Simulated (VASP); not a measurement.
# C in VASP: further runs

C is run at these levels: PBE+D3(BJ); tasks: phonons.

All numbers are computed with VASP 6.6.1; they aren't measurements. Logs are shortened: lines on timing, memory, paths and dates and some standing lists are left out, and cuts for length are marked.

### Step 1. The cell of the first run

The typed cell holds 2 atoms: a = 2.465 Å, b = 2.465 Å, c = 3.660 Å, α = 109.62°, β = 109.62°, γ = 60.00°.

### Step 2. Phonons, PBE+D3(BJ)

Input file INCAR:

```
SYSTEM = C
PREC = Accurate
ENCUT = 600
EDIFF = 1E-8
ISMEAR = 0
SIGMA = 0.01
LREAL = .False.
LASPH = .True.
NELM = 120
ALGO = Normal
ISIF = 2
LWAVE = .False.
LCHARG = .False.
GGA = PE
IVDW = 12
NBANDS = 11
IBRION = 6
NFREE = 2
POTIM = 0.015
NSW = 1
GGA_COMPAT = .False.
```

Input file KPOINTS:

```
regular mesh
0
Gamma
  14 14 8
  0 0 0
```

Input file POSCAR:

```
C
1.0
    2.1346726849     -1.2324636280     -0.0109748603
    2.1346726849      1.2324636280     -0.0109748603
   -1.4018983539      0.0000000000      3.3805172231
C
2
Direct
    0.8333721112      0.8333721112      0.0001159981
    0.1666278888      0.1666278888      0.9998840019
```

Potentials or basis: VASP PAW PBE potentials, release 64 (C).

The run is started by

```console
> cat potpaw_PBE.64/C/POTCAR > POTCAR
> mpirun -np 1 vasp_std > vasp.out
```

OUTCAR:

```text
SYSTEM = C
   PREC = Accurate
   ENCUT = 600
   EDIFF = 1E-8
   ISMEAR = 0
   LREAL = .False.
   LASPH = .True.
   NELM = 120
   ISIF = 2
   GGA = PE
   IVDW = 12
   IBRION = 6
   NFREE = 2
   POTIM = 0.015
   NSW = 1
 IVDW          = 12

 ion  position               nearest neighbor table
   1  0.833  0.833  0.000-   2 1.42   2 1.42   2 1.42
   2  0.167  0.167  1.000-   1 1.42   1 1.42   1 1.42

  LATTYP: Found a base centered monoclinic cell.
 ALAT       =     4.2694017938
 B/A-ratio  =     0.5773472198
 C/A-ratio  =     0.8571866591
 COS(beta)  =    -0.3878103731

  Lattice vectors:

 A1 = (   2.1346726849,  -1.2324636280,  -0.0109748603)
 A2 = (   2.1346726849,   1.2324636280,  -0.0109748603)
 A3 = (  -1.4018983539,   0.0000000000,   3.3805172231)

Analysis of symmetry for initial positions (statically):
=====================================================================
 Subroutine PRICEL returns:
 Original cell was already a primitive cell.

 Routine SETGRP: Setting up the symmetry group for a
 base centered monoclinic supercell.

 Subroutine GETGRP returns: Found  4 space group operations
 (whereof  4 operations were pure point group operations)
 out of a pool of  4 trial point group operations.

The static configuration has the point symmetry C_2h.

Analysis of symmetry for dynamics (positions and initial velocities):
=====================================================================
 Subroutine PRICEL returns:
 Original cell was already a primitive cell.

 Routine SETGRP: Setting up the symmetry group for a
 base centered monoclinic supercell.

 Subroutine GETGRP returns: Found  4 space group operations
 (whereof  4 operations were pure point group operations)
 out of a pool of  4 trial point group operations.

The dynamic configuration has the point symmetry C_2h.

 Subroutine INISYM returns: Found  4 space group operations
 (whereof  4 operations are pure point group operations),
 and found     1 'primitive' translations

----------------------------------------------------------------------------------------

                                     Primitive cell

  volume of cell :      17.7497

  direct lattice vectors                    reciprocal lattice vectors
     2.134672685 -1.232463628 -0.010974860     0.234728404 -0.405691485  0.097341721
     2.134672685  1.232463628 -0.010974860     0.234728404  0.405691485  0.097341721
    -1.401898354  0.000000000  3.380517223     0.001524093  0.000000000  0.296444762
[... 374 lines left out ...]

 Free energy of the ion-electron system (eV)
  ---------------------------------------------------
  ext. energy  EPLUGINS =         0.00000000
  ---------------------------------------------------
  free energy    TOTEN  =       -18.42792122 eV

  energy without entropy =      -18.42792122  energy(sigma->0) =      -18.42792122

 E-fermi :   4.4370     XC(G=0): -10.2860

 val. band max:        4.3418762945   @ k =  -0.2857   0.3571   0.1250
 cond. band min:       5.0534481194   @ k =  -0.3571   0.3571   0.5000
 fundamental gap:      0.7115718249
 Fermi energy:         4.4370056408

 k-point     1 :       0.0000    0.0000    0.0000
  band No.  band energies     occupation
      1     -15.0165      2.00000
      2      -1.9477      2.00000
      3       1.6293      2.00000
      4       1.6314      2.00000
      5       8.8681      0.00000
      6      13.0014      0.00000
      7      13.0049      0.00000
      8      15.9961      0.00000
      9      17.2734      0.00000
     10      27.3669      0.00000
     11      30.1411      0.00000
[... 309 lines left out ...]
 k-point    24 :       0.2857    0.1429    0.0000
  band No.  band energies     occupation
      1     -13.5203      2.00000
      2      -2.2190      2.00000
      3      -1.0086      2.00000
      4      -0.7177      2.00000
      5      11.4660      0.00000
      6      11.9942      0.00000
      7      14.2713      0.00000
      8      15.8690      0.00000
      9      20.8166      0.00000
     10      22.8277      0.00000
     11      28.5544      0.00000

 [... further k-points ...]

------------------------ aborting loop because EDIFF is reached ----------------------------------------

 Edisp (eV)   -0.31067

 E8    (eV) :    -0.0880
[... 25 lines left out ...]
  FREE ENERGIE OF THE ION-ELECTRON SYSTEM (eV)
  ---------------------------------------------------
  free  energy   TOTEN  =       -18.7385883928 eV

  energy  without entropy=      -18.7385883928  energy(sigma->0) =      -18.73858839

 INTERNAL STRAIN TENSORS FROM DISPLACED ATOMS
 ============================================

 INTERNAL STRAIN TENSOR FOR ION    1 for displacements in x,y,z  (eV/Angst):
          X           Y           Z          XY          YZ          ZX
  --------------------------------------------------------------------------------
  x    11.98420   -11.95057     0.00089     0.00000     0.00000     0.07771
  y     0.00000     0.00000     0.00000   -11.98477     0.20192     0.00000
  z    -0.00111     0.11425    -0.18531     0.00000     0.00000    -0.00319

 INTERNAL STRAIN TENSOR FOR ION    2 for displacements in x,y,z  (eV/Angst):
          X           Y           Z          XY          YZ          ZX
  --------------------------------------------------------------------------------
  x   -11.98420    11.95057    -0.00089     0.00000     0.00000    -0.07771
  y     0.00000     0.00000     0.00000    11.98477    -0.20192     0.00000
  z     0.00111    -0.11425     0.18531     0.00000     0.00000     0.00319

 Eigenvectors and eigenvalues of the dynamical matrix
 ----------------------------------------------------

   1 f  =   47.032218 THz   295.512144 2PiTHz 1568.825937 cm-1   194.509539 meV
             X         Y         Z           dx          dy          dz
      3.557791  0.000000 -0.017900     0.000000   -0.707107    0.000000
     -0.690344  0.000000  3.376468    -0.000000    0.707107   -0.000000
[... 11 lines left out ...]
   4 f  =    0.000000 THz     0.000002 2PiTHz    0.000009 cm-1     0.000001 meV
             X         Y         Z           dx          dy          dz
      3.557791  0.000000 -0.017900     0.000424   -0.143807    0.692329
     -0.690344  0.000000  3.376468     0.000424   -0.143807    0.692329

   5 f/i=    0.000000 THz     0.000001 2PiTHz    0.000005 cm-1     0.000001 meV
             X         Y         Z           dx          dy          dz
      3.557791  0.000000 -0.017900     0.707082    0.005887    0.000789
     -0.690344  0.000000  3.376468     0.707082    0.005887    0.000789

   6 f/i=    0.000000 THz     0.000002 2PiTHz    0.000009 cm-1     0.000001 meV
             X         Y         Z           dx          dy          dz
      3.557791  0.000000 -0.017900     0.005924   -0.692304   -0.143806
     -0.690344  0.000000  3.376468     0.005924   -0.692304   -0.143806

 ELASTIC MODULI CONTR FROM IONIC RELAXATION (kBar)
 Direction    XX          YY          ZZ          XY          YZ          ZX
 --------------------------------------------------------------------------------
 XX        -238.5980    237.9032      0.0239      0.0000     -0.0000     -1.5464
 YY         237.9032   -237.2802      0.0906      0.0000     -0.0000      1.5438
 ZZ           0.0239      0.0906     -0.1873     -0.0000      0.0000     -0.0031
 XY           0.0000      0.0000     -0.0000   -238.5281      4.0188     -0.0000
 YZ          -0.0000     -0.0000      0.0000      4.0188     -0.0677      0.0000
 ZX          -1.5464      1.5438     -0.0031     -0.0000      0.0000     -0.0101
 --------------------------------------------------------------------------------
```

stdout:

```text
POSCAR found type information on POSCAR C
 POSCAR found :  1 types and       2 ions
 scaLAPACK will be used
 LDA part: xc-table for (Slater+PW92), standard interpolation
 POSCAR, INCAR and KPOINTS ok, starting setup
 FFT: planning ... GRIDC
 FFT: planning ... GRID_SOFT
 FFT: planning ... GRID
 WAVECAR not read
 entering main loop
 Found     3 degrees of freedom:
 Finite differences POTIM= 0.01500 DOF=   3
 bond charge predicted
 Finite differences progress:
 bond charge predicted
 Finite differences progress:
 bond charge predicted
 Finite differences progress:
 bond charge predicted
 Finite differences progress:
 bond charge predicted
 Finite differences progress:
 bond charge predicted
 Finite differences progress:
```

Wall time 5.9 min (1 thread of Oxide Virtual Turin-like, shared host); peak memory 0.33 GiB.

Results:

```
Highest phonon frequency at Γ : 1569 cm⁻¹
Dispersion energy per atom    : -0.155 eV
```

Phonon frequencies in cm⁻¹ (negative: imaginary):
| q point | frequencies |
| --- | --- |
| (0.000, 0.000, 0.000) | 0 0 0 866 1569 1569 |

### Step 3. Phonons, PBE+D3(BJ)

This run uses another cell than the first one, of 6.67 Å³/atom.

Input file INCAR:

```
SYSTEM = C
ALGO = Normal
EDIFF = 1E-8
ENCUT = 600
GGA = PE
GGA_COMPAT = .FALSE.
IBRION = 6
ISIF = 2
ISMEAR = 0
IVDW = 12
LASPH = .TRUE.
LCHARG = .TRUE.
LREAL = .FALSE.
LWAVE = .FALSE.
NBANDS = 11
NELM = 120
NFREE = 2
NSW = 1
POTIM = 0.015
PREC = Accurate
SIGMA = 0.01
```

Input file KPOINTS:

```
k-points
0
G
  18 18 18
  0 0 0
```

Input file POSCAR:

```
C
1.0
    2.0941931117     -1.2091024849     -0.0119024424
    2.0941931117      1.2091024849     -0.0119024424
   -1.3811671921      0.0000000000      2.6403671754
C
2
Direct
    0.8343623766      0.8343623766      0.0030871297
    0.1656376234      0.1656376234      0.9969128703
```

Potentials or basis: VASP PAW PBE potentials, release 64 (C).

The run is started by

```console
> cat potpaw_PBE.64/C/POTCAR > POTCAR
> mpirun -np 1 vasp_std > vasp.out
```

OUTCAR:

```text
SYSTEM = C
   EDIFF = 1E-8
   ENCUT = 600
   GGA = PE
   IBRION = 6
   ISIF = 2
   ISMEAR = 0
   IVDW = 12
   LASPH = .TRUE.
   LREAL = .FALSE.
   NELM = 120
   NFREE = 2
   NSW = 1
   POTIM = 0.015
   PREC = Accurate
 IVDW          = 12

 ion  position               nearest neighbor table
   1  0.834  0.834  0.003-   2 1.40   2 1.40   2 1.40
   2  0.166  0.166  0.997-   1 1.40   1 1.40   1 1.40

  LATTYP: Found a trigonal (rhomboedric) cell.
 ALAT       =     2.9797922132
 COS(alpha) =     0.6707056636

  Lattice vectors:

 A1 = (   0.7130259196,   1.2091024849,   2.6284647330)
 A2 = (  -1.3811671921,   0.0000000000,   2.6403671754)
 A3 = (   0.7130259196,  -1.2091024849,   2.6284647330)

Analysis of symmetry for initial positions (statically):
=====================================================================
 Subroutine PRICEL returns:
 Original cell was already a primitive cell.

 Routine SETGRP: Setting up the symmetry group for a
 trigonal (rhombohedral) supercell.

 Subroutine GETGRP returns: Found 12 space group operations
 (whereof  4 operations were pure point group operations)
 out of a pool of 12 trial point group operations.

The static configuration has the point symmetry C_2h.
 The point group associated with its full space group is D_3d.

Analysis of symmetry for dynamics (positions and initial velocities):
=====================================================================
 Subroutine PRICEL returns:
 Original cell was already a primitive cell.

 Routine SETGRP: Setting up the symmetry group for a
 trigonal (rhombohedral) supercell.

 Subroutine GETGRP returns: Found 12 space group operations
 (whereof  4 operations were pure point group operations)
 out of a pool of 12 trial point group operations.

The dynamic configuration has the point symmetry C_2h.
 The point group associated with its full space group is D_3d.

 Subroutine INISYM returns: Found 12 space group operations
 (whereof  4 operations are pure point group operations),
 and found     1 'primitive' translations

----------------------------------------------------------------------------------------

                                     Primitive cell

  volume of cell :      13.3316

  direct lattice vectors                    reciprocal lattice vectors
     2.094193112 -1.209102485 -0.011902442     0.239467388 -0.413529875  0.125264586
     2.094193112  1.209102485 -0.011902442     0.239467388  0.413529875  0.125264586
    -1.381167192  0.000000000  2.640367175     0.002158978  0.000000000  0.379864558

  length of vectors
     2.418204970  2.418204970  2.979792213     0.494006887  0.494006887  0.379870693

  position of ions in fractional coordinates (direct lattice)
     0.834362377  0.834362377  0.003087130
     0.165637623  0.165637623  0.996912870

  ion indices of the primitive-cell ions
   primitive index   ion index
                 1           1
                 2           2
[... 94 lines left out ...]
  Fermi-wavevector in a.u.,A,eV,Ry     =   1.380844  2.609416 25.942621  1.906729
  Thomas-Fermi vector in A             =   2.505683
   LORBIT       =      0    0 simple, 1 ext, 2 COOP (PROOUT), +10 PAW based schemes
   GGA     = PE    functional components
   LHFCALC =     F    Hartree Fock is set to
   AEXX    =    0.0000 exact exchange contribution
   IVDW    =    12    specifies the selected vdW correction
   LEPSILON=     F    determine dielectric tensor
   LRPA    =     F    only Hartree local field effects (RPA)
 finite differences with symmetry
 non-spin polarized calculation
 Gauss-broadening in eV      SIGMA  =   0.01
  energy-cutoff  :      600.00
  volume of cell :       13.33
 maximum number of plane-waves:       458
   NGX =  9   NGY =  9   NGZ = 11

--------------------------------------- Ionic step        1  -------------------------------------------

 number of electron       8.0000000 magnetization

 Free energy of the ion-electron system (eV)
  ---------------------------------------------------
  ext. energy  EPLUGINS =         0.00000000
  ---------------------------------------------------
  free energy    TOTEN  =       -18.02866761 eV

  energy without entropy =      -18.02866761  energy(sigma->0) =      -18.02866761

------------------------ aborting loop because EDIFF is reached ----------------------------------------

 Edisp (eV)   -0.39242

 E8    (eV) :    -0.1135
[... 71 lines left out ...]
--------------------------------------- Ionic step        3  -------------------------------------------

 number of electron       8.0000000 magnetization

 Free energy of the ion-electron system (eV)
  ---------------------------------------------------
  ext. energy  EPLUGINS =         0.00000000
  ---------------------------------------------------
  free energy    TOTEN  =       -18.02181865 eV

  energy without entropy =      -18.02181865  energy(sigma->0) =      -18.02181865

 E-fermi :   7.8488     XC(G=0): -12.1137

 val. band max:        7.7296418435   @ k =  -0.2778   0.2778   0.0000
 cond. band min:       7.9507562084   @ k =   0.6111   0.3333  -0.4444
 fundamental gap:      0.2211143649
 Fermi energy:         7.8488031821

 k-point     1 :       0.0000    0.0000    0.0000
  band No.  band energies     occupation
      1     -13.2066      2.00000
      2       2.8105      2.00000
      3       4.4192      2.00000
      4       4.8964      2.00000
      5      15.0601      0.00000
      6      16.0801      0.00000
      7      16.6987      0.00000
      8      19.0854      0.00000
      9      21.9008      0.00000
     10      31.5769      0.00000
     11      34.9161      0.00000
[... 309 lines left out ...]
 k-point    24 :      -0.2222    0.0556    0.0000
  band No.  band energies     occupation
      1     -11.5483      2.00000
      2       0.0142      2.00000
      3       2.4575      2.00000
      4       4.2582      2.00000
      5      14.1624      0.00000
      6      16.8547      0.00000
      7      17.4781      0.00000
      8      21.1824      0.00000
      9      24.1992      0.00000
     10      27.6842      0.00000
     11      30.8387      0.00000

 [... further k-points ...]

------------------------ aborting loop because EDIFF is reached ----------------------------------------

 Edisp (eV)   -0.39243

 E8    (eV) :    -0.1135
[... 25 lines left out ...]
  FREE ENERGIE OF THE ION-ELECTRON SYSTEM (eV)
  ---------------------------------------------------
  free  energy   TOTEN  =       -18.4142476506 eV

  energy  without entropy=      -18.4142476506  energy(sigma->0) =      -18.41424765

 INTERNAL STRAIN TENSORS FROM DISPLACED ATOMS
 ============================================

 INTERNAL STRAIN TENSOR FOR ION    1 for displacements in x,y,z  (eV/Angst):
          X           Y           Z          XY          YZ          ZX
  --------------------------------------------------------------------------------
  x    16.25724   -16.20501    -0.02518     0.00000     0.00000    -1.23062
  y     0.00000     0.00000     0.00000   -16.24433    -1.04571     0.00000
  z     5.68672     5.87163    -6.79912     0.00000     0.00000    -0.06450

 INTERNAL STRAIN TENSOR FOR ION    2 for displacements in x,y,z  (eV/Angst):
          X           Y           Z          XY          YZ          ZX
  --------------------------------------------------------------------------------
  x   -16.25724    16.20501     0.02518     0.00000     0.00000     1.23062
  y     0.00000     0.00000     0.00000    16.24433     1.04571     0.00000
  z    -5.68672    -5.87163     6.79912     0.00000     0.00000     0.06450

 Eigenvectors and eigenvalues of the dynamical matrix
 ----------------------------------------------------

   1 f  =   50.093519 THz   314.746864 2PiTHz 1670.939941 cm-1   207.170056 meV
             X         Y         Z           dx          dy          dz
      3.490368  0.000000 -0.011711    -0.707095   -0.000000    0.004019
     -0.683149  0.000000  2.628273     0.707095    0.000000   -0.004019
[... 11 lines left out ...]
   4 f  =    0.000001 THz     0.000004 2PiTHz    0.000022 cm-1     0.000003 meV
             X         Y         Z           dx          dy          dz
      3.490368  0.000000 -0.011711     0.002560   -0.508126   -0.491733
     -0.683149  0.000000  2.628273     0.002560   -0.508126   -0.491733

   5 f/i=    0.000000 THz     0.000000 2PiTHz    0.000001 cm-1     0.000000 meV
             X         Y         Z           dx          dy          dz
      3.490368  0.000000 -0.011711     0.707073    0.006307   -0.002836
     -0.683149  0.000000  2.628273     0.707073    0.006307   -0.002836

   6 f/i=    0.000001 THz     0.000004 2PiTHz    0.000022 cm-1     0.000003 meV
             X         Y         Z           dx          dy          dz
      3.490368  0.000000 -0.011711     0.006424   -0.491699    0.508125
     -0.683149  0.000000  2.628273     0.006424   -0.491699    0.508125

 ELASTIC MODULI CONTR FROM IONIC RELAXATION (kBar)
 Direction    XX          YY          ZZ          XY          YZ          ZX
 --------------------------------------------------------------------------------
 XX        -830.0050    196.5226    372.4649      0.0000      0.0000     42.8237
 YY         196.5226   -830.9012    373.3427      0.0000      0.0000    -35.0141
 ZZ         372.4649    373.3427   -438.7145     -0.0000     -0.0000     -4.5807
 XY           0.0000      0.0000     -0.0000   -514.3066    -33.1080     -0.0000
 YZ           0.0000      0.0000     -0.0000    -33.1080     -2.1313     -0.0000
 ZX          42.8237    -35.0141     -4.5807     -0.0000     -0.0000     -2.9983
 --------------------------------------------------------------------------------
```

OSZICAR:

```text
N       E                     dE             d eps       ncg     rms          rms(c)
DAV:   1     0.987809389094E+00    0.98781E+00   -0.47069E+03 13014   0.754E+02
[... 25 lines left out ...]
DAV:   1    -0.180242427440E+02   -0.26077E-02   -0.13083E+00 34211   0.803E+00    0.367E-01
DAV:   2    -0.180227045663E+02    0.15382E-02   -0.97040E-03 42001   0.845E-01    0.203E-01
DAV:   3    -0.180218218231E+02    0.88274E-03   -0.23274E-03 37650   0.367E-01    0.253E-02
DAV:   4    -0.180218218034E+02    0.19668E-07   -0.10375E-04 40808   0.864E-02    0.161E-02
DAV:   5    -0.180218186275E+02    0.31759E-05   -0.70970E-06 41627   0.190E-02    0.109E-03
DAV:   6    -0.180218186511E+02   -0.23634E-07   -0.30698E-07 39287   0.449E-03    0.462E-04
DAV:   7    -0.180218186477E+02    0.34628E-08   -0.62723E-09 25614   0.595E-04
   3 F= -.18414248E+02 E0= -.18414248E+02  d E =-.278790E-50
```

It took 3.5 min on 1 thread of Oxide Virtual Turin-like, shared host; peak memory 0.43 GiB.

Results:

```
Highest phonon frequency at Γ : 1671 cm⁻¹
Dispersion energy per atom    : -0.196 eV
```

Phonon frequencies in cm⁻¹ (negative: imaginary):
| q point | frequencies |
| --- | --- |
| (0.000, 0.000, 0.000) | 0 0 0 757 1671 1671 |

Caveat: the cell stands under pressure or tension, which shifts response properties.
